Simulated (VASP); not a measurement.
A run of VASP 6.6.1 is set up as follows.

Contents of POSCAR:

```
Al2O3
1.0
    2.3795714516      1.3738462181      4.3316358130
   -2.3795714516      1.3738462181      4.3316358130
    0.0000000000     -2.7476924363      4.3316358130
Al O
4 6
Direct
    0.8519165699      0.8519165699      0.8519165699
    0.6480834301      0.6480834301      0.6480834301
    0.1480834301      0.1480834301      0.1480834301
    0.3519165699      0.3519165699      0.3519165699
    0.0780014773      0.3739488800      0.8438403175
    0.7716159789     -0.0132801232      0.5374548191
    0.4652304805      0.6803343784      0.1502258159
    0.9652304805      0.4867198768      0.3438403175
    0.2716159789      0.8739488800      0.6502258159
    0.5780014773      0.1803343784      1.0374548191
```

INCAR.step1

```
PREC = Accurate
ENCUT = 660
ISMEAR = 0
SIGMA = 0.05
LREAL = False
LASPH = True
NELM = 120
NBANDS = 35
GGA = PE
ALGO = Normal
EDIFF = 1E-5
LWAVE = True
LCHARG = False
GGA_COMPAT = False
```

Contents of INCAR.step2:

```
PREC = Accurate
ENCUT = 660
EDIFF = 1E-6
ISMEAR = 0
SIGMA = 0.05
LREAL = False
LASPH = True
NELM = 120
ALGO = Normal
ISIF = 2
LWAVE = False
LCHARG = False
METAGGA = R2SCAN
LMIXTAU = True
NBANDS = 35
ISTART = 1
GGA_COMPAT = False
```

KPOINTS

```
Automatic mesh
0
Gamma
  6 6 6
```

Potentials or basis: VASP PAW PBE potentials, release 64 (Al, O).

Launch:

```console
$ cat potpaw_PBE.64/Al/POTCAR potpaw_PBE.64/O/POTCAR > POTCAR
$ cp INCAR.step1 INCAR
$ mpirun -np 1 vasp_std > vasp.out
$ cp INCAR.step2 INCAR
$ mpirun -np 1 vasp_std > vasp.out
```

Task: What does it give for the pressure?

Result: 35.0 GPa.

Task: What does it give for the band gap on the k mesh?

Result: 6.47 eV, indirect (least direct gap 6.48 eV).

Stress tensor (GPa, compression positive):
```
 32.31 -16.17  20.69
-16.17  38.28 -24.04
 20.69 -24.04  34.40
```

Caveat: the cell differs from its parent crystal (all O atoms moved +0.438 Å, as atom 5 towards its neighbour atom 3 (Al) at 1.856 Å); the PAW data sets were made with another functional, which shifts forces and pressure a little. A k mesh can miss the band edges.

The r2SCAN single point behind this (10 atoms in its input) needed 27 min of wall time on one MPI rank of Intel Xeon Platinum 8559C (Emerald Rapids). The host was shared with other jobs.
